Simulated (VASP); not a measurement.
# BaSb3F (Cm) in VASP: single point with PBE

Aim: the single point of BaSb3F with PBE.

All numbers are computed with VASP 6.6.1; they aren't measurements. Logs are shortened: lines on timing, memory, paths and dates and some standing lists are left out, and cuts for length are marked.

## Step 1: The cell of the first run

The structure is monoclinic, space group Cm (No. 8). The conventional cell has a = 7.514 Å, b = 7.528 Å, c = 5.317 Å, α = 90.00°, β = 90.14°, γ = 90.00°. Ba (site symmetry m) has 6 Sb at 2.66 Å within 3.5 Å. Within 3.5 Å of Sb (site symmetry 1) lie 2 Ba at 2.66 Å. Within 3.5 Å of Sb (site symmetry m) lie 2 Ba at 2.66 Å. Within 4.8 Å of F (site symmetry m) lie 12 Sb at 3.69 to 3.82 Å and 8 Ba at 4.57 to 4.65 Å.

The cell was generated, and may not be a known phase.

## Step 2: Single point, PBE

INCAR

```
PREC     = Accurate       # precision mode
ENCUT    = 600            # plane-wave cutoff, eV
EDIFF    = 1E-6           # SCF threshold, eV
ISMEAR   = 0              # smearing method
SIGMA    = 0.1            # smearing width, eV
LREAL    = F              # projectors in reciprocal space
LASPH    = T              # aspherical terms in the spheres
NELM     = 120            # most SCF steps
ALGO     = Normal         # electronic algorithm
ISIF     = 2              # what is computed and relaxed
LWAVE    = F              # write WAVECAR
LCHARG   = F              # write CHGCAR
GGA      = PE             # functional
NBANDS   = 24             # bands
GGA_COMPAT= F
```

KPOINTS

```
regular mesh
0
Gamma
  3 3 3
```

POSCAR

```
BaSb3F
1.0
    3.7568433500     -3.7638865300      0.0000000000
    3.7568433500      3.7638865300      0.0000000000
   -0.0127796300      0.0000000000      5.3170989200
Ba Sb F
1 3 1
Direct
    0.4999019200      0.4999019200      0.4872822200
    0.4958711900      0.0000166300      0.4827730100
    0.5069455500      0.5069455500      0.9868786300
    0.0000166300      0.4958711900      0.4827730100
    0.9979847100      0.9979847100      0.9959221500
```

Potentials or basis: VASP PAW PBE potentials, release 64 (Ba_sv, Sb, F).

The run is started by

```bash
$ cat potpaw_PBE.64/Ba_sv/POTCAR potpaw_PBE.64/Sb/POTCAR potpaw_PBE.64/F/POTCAR > POTCAR
$ mpirun -np 1 vasp_std > vasp.out
```

OUTCAR:

```text
PREC = Accurate
   ENCUT = 600
   EDIFF = 1E-6
   ISMEAR = 0
   LREAL = F
   LASPH = T
   NELM = 120
   ISIF = 2
   GGA = PE

 ion  position               nearest neighbor table
   1  0.500  0.500  0.487-   3 2.66   2 2.66   4 2.66   2 2.66   4 2.66   3 2.66
   2  0.496  0.000  0.483-   1 2.66   1 2.66   3 3.72   4 3.73   3 3.75   4 3.76   4 3.76   3 3.77

   3  0.507  0.507  0.987-   1 2.66   1 2.66   2 3.72   4 3.72   2 3.75   4 3.75   2 3.77   4 3.77

   4  0.000  0.496  0.483-   1 2.66   1 2.66   3 3.72   2 3.73   3 3.75   2 3.76   2 3.76   3 3.77

   5  0.998  0.998  0.996-

  LATTYP: Found a base centered monoclinic cell.
 ALAT       =     7.5136867000
 B/A-ratio  =     1.0018747601
 C/A-ratio  =     0.7076571715
 COS(beta)  =    -0.0024034898

  Lattice vectors:

 A1 = (   3.7568433500,  -3.7638865300,   0.0000000000)
 A2 = (   3.7568433500,   3.7638865300,   0.0000000000)
 A3 = (  -0.0127796300,   0.0000000000,   5.3170989200)

Analysis of symmetry for initial positions (statically):
=====================================================================
 Subroutine PRICEL returns:
 Original cell was already a primitive cell.

 Routine SETGRP: Setting up the symmetry group for a
 base centered monoclinic supercell.

 Subroutine GETGRP returns: Found  2 space group operations
 (whereof  2 operations were pure point group operations)
 out of a pool of  4 trial point group operations.

The static configuration has the point symmetry C_1h.

Analysis of symmetry for dynamics (positions and initial velocities):
=====================================================================
 Subroutine PRICEL returns:
 Original cell was already a primitive cell.

 Routine SETGRP: Setting up the symmetry group for a
 base centered monoclinic supercell.

 Subroutine GETGRP returns: Found  2 space group operations
 (whereof  2 operations were pure point group operations)
 out of a pool of  4 trial point group operations.

The dynamic configuration has the point symmetry C_1h.

 Subroutine INISYM returns: Found  2 space group operations
 (whereof  2 operations are pure point group operations),
 and found     1 'primitive' translations

----------------------------------------------------------------------------------------

                                     Primitive cell

  volume of cell :     150.3711

  direct lattice vectors                    reciprocal lattice vectors
     3.756843350 -3.763886530  0.000000000     0.133090457 -0.132841412  0.000319882
     3.756843350  3.763886530  0.000000000     0.133090457  0.132841412  0.000319882
    -0.012779630  0.000000000  5.317098920     0.000000000  0.000000000  0.188072484

  length of vectors
     5.317961430  5.317961430  5.317114278     0.188042583  0.188042583  0.188072484

  position of ions in fractional coordinates (direct lattice)
     0.499901920  0.499901920  0.487282220
     0.495871190  0.000016630  0.482773010
     0.506945550  0.506945550  0.986878630
     0.000016630  0.495871190  0.482773010
     0.997984710  0.997984710  0.995922150

  ion indices of the primitive-cell ions
   primitive index   ion index
                 1           1
                 2           2
                 3           3
                 4           4
                 5           5

----------------------------------------------------------------------------------------

 KPOINTS: regular mesh

Automatic generation of k-mesh.
 Grid dimensions read from file:
 generate k-points for:    3    3    3

 Generating k-lattice:

  Cartesian coordinates                     Fractional coordinates (reciprocal lattice)
     0.044363486 -0.044280471  0.000106627     0.333333333  0.000000000  0.000000000
     0.044363486  0.044280471  0.000106627     0.000000000  0.333333333  0.000000000
     0.000000000  0.000000000  0.062690828     0.000000000  0.000000000  0.333333333

  Length of vectors
     0.062680861  0.062680861  0.062690828

  Shift w.r.t. Gamma in fractional coordinates (k-lattice)
     0.000000000  0.000000000  0.000000000

 Subroutine IBZKPT returns following result:
 ===========================================

 Found     10 irreducible k-points:

 Following reciprocal coordinates:
            Coordinates               Weight
  0.000000  0.000000  0.000000      1.000000
  0.333333 -0.000000  0.000000      4.000000
  0.333333  0.333333  0.000000      2.000000
 -0.333333  0.333333  0.000000      2.000000
  0.000000  0.000000  0.333333      2.000000
  0.333333 -0.000000  0.333333      4.000000
 -0.333333  0.000000  0.333333      4.000000
  0.333333  0.333333  0.333333      2.000000
 -0.333333  0.333333  0.333333      4.000000
 -0.333333 -0.333333  0.333333      2.000000
   k-points           NKPTS =     10   k-points in BZ     NKDIM =     10   number of bands    NBANDS=     24
   number of dos      NEDOS =    301   number of ions     NIONS =      5
   total plane-waves  NPLWV =  74088
   dimension x,y,z NGX =    42 NGY =   42 NGZ =   42
   dimension x,y,z NGXF=    84 NGYF=   84 NGZF=   84
   ions per type =               1   3   1
   NGX,Y,Z   is equivalent  to a cutoff of  13.13, 13.13, 13.13 a.u.
   NGXF,Y,Z  is equivalent  to a cutoff of  26.26, 26.26, 26.26 a.u.
 SYSTEM =  unknown system
   PREC   = accura    normal or accurate (medium, high low for compatibility)
   ISTART =      0    job   : 0-new  1-cont  2-samecut
   ICHARG =      2    charge: 1-file 2-atom 10-const
   ISPIN  =      1    spin polarized calculation?
   LNONCOLLINEAR =      F non collinear calculations
   LSORBIT =      F    spin-orbit coupling
   LASPH  =      T    aspherical Exc in radial PAW
   ENCUT  =  600.0 eV  44.10 Ry    6.64 a.u.  10.62 10.62 10.62*2*pi/ulx,y,z
   NELM   =    120;   NELMIN=  2; NELMDL= -5     # of ELM steps
   EDIFF  = 0.1E-05   stopping-criterion for ELM
   LREAL  =      F    real-space projection
   EDIFFG = 0.1E-04   stopping-criterion for IOM
   NSW    =      0    number of steps for IOM
   IBRION =     -1    ionic relax: 0-MD 1-quasi-New 2-CG
   NFREE  =      0    steps in history (QN), initial steepest desc. (CG)
   ISIF   =      2    stress and relaxation
   ISYM   =      2    0-nonsym 1-usesym 2-fastsym
   POTIM  = 0.5000    time-step for ionic-motion
   TEBEG  =    0.0;   TEEND  =   0.0 temperature during run
   PSTRESS=    0.0 pullay stress
   NELECT =      32.0000    total number of electrons
   NUPDOWN=      -1.0000    fix difference up-down
   EMIN   =  10.00;   EMAX   =-10.00  energy-range for DOS
   EFERMI =   0.00;   METHOD = LEGACY
   ISMEAR =     0;   SIGMA  =   0.10  broadening in eV -4-tet -1-fermi 0-gaus
   EFERMI_NEDOS =   21; number of points for ismear=-14 and -15
   IALGO  =     38    algorithm
   IMIX   =      4    mixing-type and parameters
     AMIX     =   0.40;   BMIX     =  1.00
     AMIX_MAG =   1.60;   BMIX_MAG =  1.00
  volume/ion in A,a.u.               =      30.07       202.95
  Fermi-wavevector in a.u.,A,eV,Ry     =   0.977395  1.847008 12.997655  0.955301
  Thomas-Fermi vector in A             =   2.108089
   LORBIT       =      0    0 simple, 1 ext, 2 COOP (PROOUT), +10 PAW based schemes
   GGA     = PE    functional components
   LHFCALC =     F    Hartree Fock is set to
   AEXX    =    0.0000 exact exchange contribution
   IVDW    =     0    specifies the selected vdW correction
   LEPSILON=     F    determine dielectric tensor
   LRPA    =     F    only Hartree local field effects (RPA)
 non-spin polarized calculation
 Gauss-broadening in eV      SIGMA  =   0.10
  energy-cutoff  :      600.00
  volume of cell :      150.37
 maximum number of plane-waves:      5025
 NGX is ok and might be reduce to    42
   NGX = 21   NGY = 21   NGZ = 21

 number of electron      31.9999999 magnetization

 Free energy of the ion-electron system (eV)
  ---------------------------------------------------
  ext. energy  EPLUGINS =         0.00000000
  ---------------------------------------------------
  free energy    TOTEN  =        -8.07138800 eV

  energy without entropy =       -8.02646045  energy(sigma->0) =       -8.04892423

 E-fermi :   3.3685     XC(G=0):  -8.8153

 val. band max:        3.3638875840   @ k =   0.3333  -0.0000   0.0000
 cond. band min:       3.3731260106   @ k =   0.0000   0.0000   0.3333
 fundamental gap:      0.0092384266
 Fermi energy:         3.3685491373

 k-point     1 :       0.0000    0.0000    0.0000
  band No.  band energies     occupation
      1     -23.2993      2.00000
      2     -16.1930      2.00000
      3      -9.7407      2.00000
      4      -9.7402      2.00000
      5      -9.7362      2.00000
      6      -5.8635      2.00000
[... 16 lines left out ...]
     23       7.2836      0.00000
     24       9.1863      0.00000

 k-point     2 :       0.3333   -0.0000    0.0000
  band No.  band energies     occupation
      1     -23.3034      2.00000
      2     -16.1926      2.00000
      3     -10.2081      2.00000
      4      -9.7145      2.00000
      5      -9.7113      2.00000
      6      -5.6360      2.00000
[... 16 lines left out ...]
     23       8.4583      0.00000
     24       9.5776      0.00000

 k-point     3 :       0.3333    0.3333    0.0000
  band No.  band energies     occupation
      1     -23.3076      2.00000
      2     -16.1920      2.00000
      3     -10.1838      2.00000
      4     -10.1781      2.00000
      5      -9.6867      2.00000
      6      -5.3603      2.00000
[... 16 lines left out ...]
     23       8.5320      0.00000
     24      10.4887      0.00000
[... 136 lines left out ...]
 k-point     9 :      -0.3333    0.3333    0.3333
  band No.  band energies     occupation
      1     -23.3119      2.00000
      2     -16.1915      2.00000
      3     -10.1644      2.00000
      4     -10.1522      2.00000
      5     -10.1416      2.00000
      6      -3.7484      2.00000
[... 16 lines left out ...]
     23       8.5624      0.00000
     24       8.9579      0.00000

 k-point    10 :      -0.3333   -0.3333    0.3333
  band No.  band energies     occupation
      1     -23.3119      2.00000
      2     -16.1915      2.00000
      3     -10.1648      2.00000
      4     -10.1496      2.00000
      5     -10.1438      2.00000
      6      -3.7502      2.00000
[... 16 lines left out ...]
     23       8.5545      0.00000
     24       8.9594      0.00000

------------------------ aborting loop because EDIFF is reached ----------------------------------------

  FORCE on cell =-STRESS in cart. coord.  units (eV):
  Direction    XX          YY          ZZ          XY          YZ          ZX
  --------------------------------------------------------------------------------------
  -------------------------------------------------------------------------------------
  Total       20.1070296     20.4638780     20.2854850      0.0000000      0.0000000     -0.2630156
  in kB      214.2368407    218.0389973    216.1382510      0.0000000      0.0000000     -2.8023843
  external PRESSURE =     216.1380297 kB  Pullay stress =       0.0000000 kB

 VOLUME and BASIS-vectors are now :
 -----------------------------------------------------------------------------
  energy-cutoff  :      600.00
  volume of cell :      150.37
      direct lattice vectors                 reciprocal lattice vectors
     3.756843350 -3.763886530  0.000000000     0.133090457 -0.132841412  0.000319882
     3.756843350  3.763886530  0.000000000     0.133090457  0.132841412  0.000319882
    -0.012779630  0.000000000  5.317098920     0.000000000  0.000000000  0.188072484

 POSITION                                       TOTAL-FORCE (eV/Angst)
 -----------------------------------------------------------------------------------
      3.74988      0.00000      2.59093        -0.015964      0.000000      0.029936
      1.85680     -1.86634      2.56695        -0.094027      0.037512     -0.102927
      3.79642      0.00000      5.24733         0.225688      0.000000      0.112668
      1.85680      1.86634      2.56695        -0.094027     -0.037512     -0.102927
      7.48582      0.00000      5.29542        -0.021670      0.000000      0.063250
 -----------------------------------------------------------------------------------
    total drift:                                0.000573     -0.000000      0.000073

  FREE ENERGIE OF THE ION-ELECTRON SYSTEM (eV)
  ---------------------------------------------------
  free  energy   TOTEN  =        -8.0713880049 eV

  energy  without entropy=       -8.0264604471  energy(sigma->0) =       -8.04892423
```

Run time: 73 s. Hardware: 1 thread of Intel Xeon 8481C, shared host; peak memory 0.28 GiB.

Results:

```yaml
Free_energy: -8.0714 eV
Pressure: 21.6 GPa
Largest_force: 0.252 eV/Å
Band_gap_on_the_k_mesh: zero (bands 16 and 17 overlap by 0.79 eV)
```

Forces in eV/Å, atoms in the order of the input:
```
Ba  -0.016  0.000  0.030
Sb  -0.094  0.038 -0.103
Sb   0.226  0.000  0.113
Sb  -0.094 -0.038 -0.103
F   -0.022  0.000  0.063
```

Levels at points of the mesh, in eV from the Fermi level:
| k point | band 12 | band 13 | band 14 | band 15 | band 16 | band 17 | band 18 | band 19 | band 20 | band 21 |
| --- | --- | --- | --- | --- | --- | --- | --- | --- | --- | --- |
| (0.00, 0.00, 0.00) | 0.01 | 0.01 | 0.03 | 0.48 | 0.50 | 0.51 | 2.13 | 2.15 | 2.15 | 3.89 |

Caveat: the k points lie up to 0.39 Å⁻¹ apart, too coarse for converged energies and pressures of a metal; spin-orbit coupling is left out, which moves the levels of the heavy elements.
